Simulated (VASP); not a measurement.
# BaTiO3 (Amm2) in VASP: notebook

BaTiO3 is run at these levels: PBEsol; tasks: single point.

Everything below comes from runs of VASP 6.6.1. Logs are shortened: lines on timing, memory, paths and dates and some standing lists are left out, and cuts for length are marked.

## Step 1: The cell of the first run

Symmetry: Amm2, No. 38, orthorhombic system. The conventional cell has a = 4.065 Å, b = 5.787 Å, c = 5.690 Å, α = 90.00°, β = 90.00°, γ = 90.00°. Ba (site symmetry mm2) has 12 O at 2.77 to 2.92 Å and 8 Ti at 3.44 to 3.55 Å within 3.7 Å. Ti (site symmetry mm2) has 6 O at 1.95 to 2.11 Å within 2.6 Å. Within 3.0 Å of O (site symmetry mm2) lie 2 Ti at 2.04 Å and 4 Ba at 2.77 to 2.92 Å and 8 O at 2.86 to 2.88 Å. O (site symmetry m) has 2 Ti at 1.95 to 2.11 Å within 2.6 Å.

## Step 2: Single point, PBEsol

Input file INCAR:

```
SYSTEM = BaTiO3
  ALGO = Normal
  EDIFF = 1E-6
  ENCUT = 1340
  GGA = PS
  GGA_COMPAT = .False.
  ISIF = 2
  ISMEAR = 0
  LASPH = .True.
  LCHARG = .False.
  LREAL = .False.
  LWAVE = .False.
  NBANDS = 28
  NELM = 120
  PREC = Accurate
  SIGMA = 0.02
```

Input file KPOINTS:

```
k-points
0
Gamma
  6 6 6
  0 0 0
```

Input file POSCAR:

```
BaTiO3
1.0
    4.0652100000      0.0000000000      0.0000000000
    0.0000000000      2.8936380000      2.8451500000
    0.0000000000     -2.8936380000      2.8451500000
Ba Ti O
1 1 3
Direct
    0.0000000000      0.0000000000      0.0000000000
    0.5000000000      0.5124000000      0.5124000000
    0.0000000000      0.4874000000      0.4874000000
    0.5000000000      0.5052400000      0.9918400000
    0.5000000000      0.9918400000      0.5052400000
```

Potentials or basis: VASP PAW PBE potentials, release 64 (Ba_sv, Ti_sv, O_h).

Started as:

```sh
cat potpaw_PBE.64/Ba_sv/POTCAR potpaw_PBE.64/Ti_sv/POTCAR potpaw_PBE.64/O_h/POTCAR > POTCAR
mpirun -np 1 vasp_std > vasp.out
```

OUTCAR:

```text
SYSTEM = BaTiO3
   EDIFF = 1E-6
   ENCUT = 1340
   GGA = PS
   ISIF = 2
   ISMEAR = 0
   LASPH = .True.
   LREAL = .False.
   NELM = 120
   PREC = Accurate

 ion  position               nearest neighbor table
   1  0.000  0.000  0.000-   3 2.77   4 2.86   5 2.86   4 2.86   5 2.86   4 2.89   5 2.89   5 2.89
                             4 2.89   3 2.89   3 2.89   3 2.92   2 3.44   2 3.44   2 3.54   2 3.54
   2  0.500  0.512  0.512-   4 1.95   5 1.95   3 2.04   3 2.04   5 2.11   4 2.11   1 3.44   1 3.44
                             1 3.54   1 3.54   1 3.54   1 3.54   1 3.55   1 3.55
   3  0.000  0.487  0.487-   2 2.04   2 2.04   1 2.77   1 2.89   1 2.89   1 2.92
   4  0.500  0.505  0.992-   2 1.95   2 2.11   1 2.86   1 2.86   1 2.89   1 2.89
   5  0.500  0.992  0.505-   2 1.95   2 2.11   1 2.86   1 2.86   1 2.89   1 2.89

  LATTYP: Found a base centered orthorhombic cell.
 ALAT       =     5.6903000000
 B/A-ratio  =     1.0170423352
 C/A-ratio  =     0.7144104880

  Lattice vectors:

 A1 = (   0.0000000000,   2.8936380000,   2.8451500000)
 A2 = (   0.0000000000,  -2.8936380000,   2.8451500000)
 A3 = (   4.0652100000,   0.0000000000,   0.0000000000)

Analysis of symmetry for initial positions (statically):
=====================================================================
 Subroutine PRICEL returns:
 Original cell was already a primitive cell.

 Routine SETGRP: Setting up the symmetry group for a
 base centered orthorhombic supercell.

 Subroutine GETGRP returns: Found  4 space group operations
 (whereof  4 operations were pure point group operations)
 out of a pool of  8 trial point group operations.

The static configuration has the point symmetry C_2v.

Analysis of symmetry for dynamics (positions and initial velocities):
=====================================================================
 Subroutine PRICEL returns:
 Original cell was already a primitive cell.

 Routine SETGRP: Setting up the symmetry group for a
 base centered orthorhombic supercell.

 Subroutine GETGRP returns: Found  4 space group operations
 (whereof  4 operations were pure point group operations)
 out of a pool of  8 trial point group operations.

The dynamic configuration has the point symmetry C_2v.

 Subroutine INISYM returns: Found  4 space group operations
 (whereof  4 operations are pure point group operations),
 and found     1 'primitive' translations

[... 100 lines left out ...]
   EDIFF  = 0.1E-05   stopping-criterion for ELM
   LREAL  =      F    real-space projection
   EDIFFG = 0.1E-04   stopping-criterion for IOM
   NSW    =      0    number of steps for IOM
   IBRION =     -1    ionic relax: 0-MD 1-quasi-New 2-CG
   NFREE  =      0    steps in history (QN), initial steepest desc. (CG)
   ISIF   =      2    stress and relaxation
   ISYM   =      2    0-nonsym 1-usesym 2-fastsym
   POTIM  = 0.5000    time-step for ionic-motion
   TEBEG  =    0.0;   TEEND  =   0.0 temperature during run
   PSTRESS=    0.0 pullay stress
   NELECT =      40.0000    total number of electrons
   NUPDOWN=      -1.0000    fix difference up-down
   EMIN   =  10.00;   EMAX   =-10.00  energy-range for DOS
   EFERMI =   0.00;   METHOD = LEGACY
   ISMEAR =     0;   SIGMA  =   0.02  broadening in eV -4-tet -1-fermi 0-gaus
   EFERMI_NEDOS =   21; number of points for ismear=-14 and -15
   IALGO  =     38    algorithm
   IMIX   =      4    mixing-type and parameters
     AMIX     =   0.40;   BMIX     =  1.00
     AMIX_MAG =   1.60;   BMIX_MAG =  1.00
  volume/ion in A,a.u.               =      13.39        90.34
  Fermi-wavevector in a.u.,A,eV,Ry     =   1.378925  2.605791 25.870590  1.901435
  Thomas-Fermi vector in A             =   2.503942
   LORBIT       =      0    0 simple, 1 ext, 2 COOP (PROOUT), +10 PAW based schemes
   GGA     = PS    functional components
   LHFCALC =     F    Hartree Fock is set to
   AEXX    =    0.0000 exact exchange contribution
   IVDW    =     0    specifies the selected vdW correction
   LEPSILON=     F    determine dielectric tensor
   LRPA    =     F    only Hartree local field effects (RPA)
 non-spin polarized calculation
 Gauss-broadening in eV      SIGMA  =   0.02
  energy-cutoff  :     1340.00
  volume of cell :       66.94
 maximum number of plane-waves:      7504
 NGX is ok and might be reduce to    50

 number of electron      40.0000002 magnetization

 Free energy of the ion-electron system (eV)
  ---------------------------------------------------
  ext. energy  EPLUGINS =         0.00000000
  ---------------------------------------------------
  free energy    TOTEN  =       -41.90780646 eV

  energy without entropy =      -41.90780646  energy(sigma->0) =      -41.90780646

 E-fermi :   3.8113     XC(G=0): -11.2915

 val. band max:        3.7125947439   @ k =   0.5000   0.5000   0.5000
 cond. band min:       5.4608535553   @ k =   0.0000   0.0000   0.0000
 fundamental gap:      1.7482588114
 Fermi energy:         3.8112620092

 k-point     1 :       0.0000    0.0000    0.0000
  band No.  band energies     occupation
      1     -52.7627      2.00000
      2     -29.0870      2.00000
      3     -29.0714      2.00000
      4     -29.0625      2.00000
      5     -21.1607      2.00000
      6     -13.0063      2.00000
[... 733 lines left out ...]
     27      11.5599      0.00000
     28      12.0005      0.00000

 [... further k-points ...]

------------------------ aborting loop because EDIFF is reached ----------------------------------------

  FORCE on cell =-STRESS in cart. coord.  units (eV):
  Direction    XX          YY          ZZ          XY          YZ          ZX
  --------------------------------------------------------------------------------------
  -------------------------------------------------------------------------------------
  Total       -3.8588036     -4.0974753     -2.4798134      0.0000000      0.0000000      0.0000000
  in kB      -92.3636114    -98.0764133    -59.3563576      0.0000000      0.0000000      0.0000000
  external PRESSURE =     -83.2654608 kB  Pullay stress =       0.0000000 kB

 VOLUME and BASIS-vectors are now :
 -----------------------------------------------------------------------------
  energy-cutoff  :     1340.00
  volume of cell :       66.94
      direct lattice vectors                 reciprocal lattice vectors
     4.065210000  0.000000000  0.000000000     0.245989752  0.000000000  0.000000000
     0.000000000  2.893638000  2.845150000     0.000000000  0.172792865  0.175737659
     0.000000000 -2.893638000  2.845150000     0.000000000 -0.172792865  0.175737659

 POSITION                                       TOTAL-FORCE (eV/Angst)
 -----------------------------------------------------------------------------------
      0.00000      0.00000      0.00000         0.000000     -0.000000      0.129878
      2.03261      0.00000      2.91571         0.000000     -0.000000      0.332602
      0.00000      0.00000      2.77345         0.000000     -0.000000      0.258456
      2.03261     -1.40804      4.25942         0.000000      0.152222     -0.360468
      2.03261      1.40804      4.25942         0.000000     -0.152222     -0.360468
 -----------------------------------------------------------------------------------
    total drift:                                0.000000      0.000000      0.000125

  FREE ENERGIE OF THE ION-ELECTRON SYSTEM (eV)
  ---------------------------------------------------
  free  energy   TOTEN  =       -41.9078064623 eV

  energy  without entropy=      -41.9078064623  energy(sigma->0) =      -41.90780646
```

OSZICAR:

```text
N       E                     dE             d eps       ncg     rms          rms(c)
DAV:   1     0.662824639072E+03    0.66282E+03   -0.35334E+04  2912   0.310E+03
DAV:   2     0.738461295569E+02   -0.58898E+03   -0.56320E+03  3004   0.639E+02
DAV:   3    -0.441146757221E+02   -0.11796E+03   -0.11168E+03  4472   0.211E+02
DAV:   4    -0.519539410886E+02   -0.78393E+01   -0.78089E+01  3856   0.521E+01
DAV:   5    -0.522943276032E+02   -0.34039E+00   -0.34008E+00  4652   0.104E+01    0.221E+01
DAV:   6    -0.422104629735E+02    0.10084E+02   -0.53424E+01  4352   0.634E+01    0.101E+01
DAV:   7    -0.421288210880E+02    0.81642E-01   -0.10918E+01  4092   0.229E+01    0.655E+00
DAV:   8    -0.419329372778E+02    0.19588E+00   -0.75674E-01  3488   0.716E+00    0.357E+00
DAV:   9    -0.419424455961E+02   -0.95083E-02   -0.45268E-01  4352   0.592E+00    0.176E+00
DAV:  10    -0.419163518429E+02    0.26094E-01   -0.22262E-01  3500   0.449E+00    0.806E-01
DAV:  11    -0.419082334992E+02    0.81183E-02   -0.35127E-02  3928   0.115E+00    0.277E-01
DAV:  12    -0.419080259814E+02    0.20752E-03   -0.57521E-03  3480   0.726E-01    0.122E-01
DAV:  13    -0.419078150323E+02    0.21095E-03   -0.96435E-04  3720   0.310E-01    0.358E-02
DAV:  14    -0.419078089688E+02    0.60635E-05   -0.80064E-05  3920   0.658E-02    0.150E-02
DAV:  15    -0.419078063933E+02    0.25755E-05   -0.13668E-05  3920   0.341E-02    0.458E-03
DAV:  16    -0.419078064623E+02   -0.68959E-07   -0.16201E-06  2568   0.873E-03
   1 F= -.41907806E+02 E0= -.41907806E+02  d E =-.140641E-14
```

stdout:

```text
POSCAR found type information on POSCAR BaTiO
 POSCAR found :  3 types and       5 ions
 scaLAPACK will be used
 -----------------------------------------------------------------------------
|                                                                             |
|                                                                             |
|     You enforced a specific xc type in the INCAR file but a different       |
|     I HOPE YOU KNOW WHAT YOU ARE DOING!                                     |
|                                                                             |
 -----------------------------------------------------------------------------

 LDA part: xc-table for (Slater+PW92), standard interpolation
 POSCAR, INCAR and KPOINTS ok, starting setup
 FFT: planning ... GRIDC
 FFT: planning ... GRID_SOFT
 FFT: planning ... GRID
 WAVECAR not read
 entering main loop
```

Run time: 5.5 min. Hardware: 1 thread of Intel Xeon Platinum 8259CL at 2.50GHz (Skylake/Cascade Lake), shared host; peak memory 0.61 GiB.

Results:

- Free energy: -41.9078 eV
- Pressure: -8.3 GPa
- Largest force: 0.391 eV/Å
- Band gap on the k mesh: 1.75 eV (least direct gap 1.98 eV)

Forces in eV/Å, atoms in the order of the input:
```
Ba   0.000  0.000  0.130
Ti   0.000  0.000  0.333
O    0.000  0.000  0.258
O    0.000  0.152 -0.360
O    0.000 -0.152 -0.360
```

Caveat: the cell stands under tension; the PAW data sets were made with another functional, which shifts forces and pressure a little; spin-orbit coupling is left out, which moves the levels of the heavy elements. A hybrid or GW would open this gap; PBEsol tends to underestimate it.

## Step 3: Single point, PBEsol

This run uses another cell than the first one, of 12.87 Å³/atom.

Input file INCAR:

```
ALGO = Normal
EDIFF = 1E-6
ENCUT = 1340
GGA = PS
GGA_COMPAT = F
ISIF = 2
ISMEAR = 0
LASPH = T
LCHARG = T
LELF = T
LREAL = F
LVHAR = T
LWAVE = F
NBANDS = 28
NELM = 120
PREC = Accurate
SIGMA = 0.02
```

Input file KPOINTS:

```
k-points
0
Gamma
  6 6 6
```

Changes to POSCAR since step 2:

```diff
@@ -2,5 +2,5 @@
 1.0
-    4.0652100000      0.0000000000      0.0000000000
-    0.0000000000      2.8936380000      2.8451500000
-    0.0000000000     -2.8936380000      2.8451500000
+    3.9855000000      0.0000000000      0.0000000000
+    0.0000000000      2.8369000000      2.8451500000
+    0.0000000000     -2.8369000000      2.8451500000
 Ba Ti O
```

Potentials or basis: VASP PAW PBE potentials, release 64 (Ba_sv, Ti_sv, O_h).

Started as:

```sh
cat potpaw_PBE.64/Ba_sv/POTCAR potpaw_PBE.64/Ti_sv/POTCAR potpaw_PBE.64/O_h/POTCAR > POTCAR
mpirun -np 1 vasp_std > vasp.out
```

Run time: 10 min. Hardware: 1 thread of AMD EPYC 7R43 (Zen 3), shared host; peak memory 0.54 GiB.

Results (log left out):

```yaml
Free_energy: -42.0002 eV
Pressure: -2.3 GPa
Largest_force: 0.287 eV/Å
Band_gap_on_the_k_mesh: 1.81 eV (least direct gap 2.01 eV)
```

Forces in eV/Å, atoms in the order of the input:
```
Ba   0.000  0.000  0.153
Ti   0.000  0.000  0.201
O    0.000  0.000  0.219
O    0.000  0.016 -0.287
O    0.000 -0.016 -0.287
```

Stress tensor (GPa, compression positive):
```
-2.13  0.00  0.00
 0.00 -2.04  0.00
 0.00  0.00 -2.61
```

Levels at points of the mesh, in eV from the valence-band top:
| k point | band 17 | band 18 | band 19 | band 20 | band 21 | band 22 | band 23 | band 24 |
| --- | --- | --- | --- | --- | --- | --- | --- | --- |
| (0.00, 0.00, 0.00) | -1.11 | -0.36 | -0.25 | -0.20 | 1.81 | 1.87 | 2.03 | 4.05 |
| (0.50, 0.00, 0.00) | -1.84 | -1.76 | -0.83 | -0.78 | 2.02 | 3.51 | 3.59 | 4.03 |
| (0.00, 0.50, 0.00) | -1.86 | -1.71 | -0.83 | -0.75 | 2.07 | 3.54 | 3.57 | 4.08 |
| (0.50, 0.50, 0.00) | -1.73 | -0.90 | -0.89 | -0.09 | 3.56 | 3.57 | 3.95 | 4.78 |
| (0.00, 0.50, 0.50) | -1.68 | -0.92 | -0.88 | -0.14 | 3.54 | 3.60 | 3.95 | 4.91 |
| (0.50, 0.50, 0.50) | -2.41 | -0.05 | -0.01 | 0.00 | 4.17 | 4.21 | 4.22 | 6.53 |

Caveat: the PAW data sets were made with another functional, which shifts forces and pressure a little; spin-orbit coupling is left out, which moves the levels of the heavy elements. A k mesh can miss the band edges.
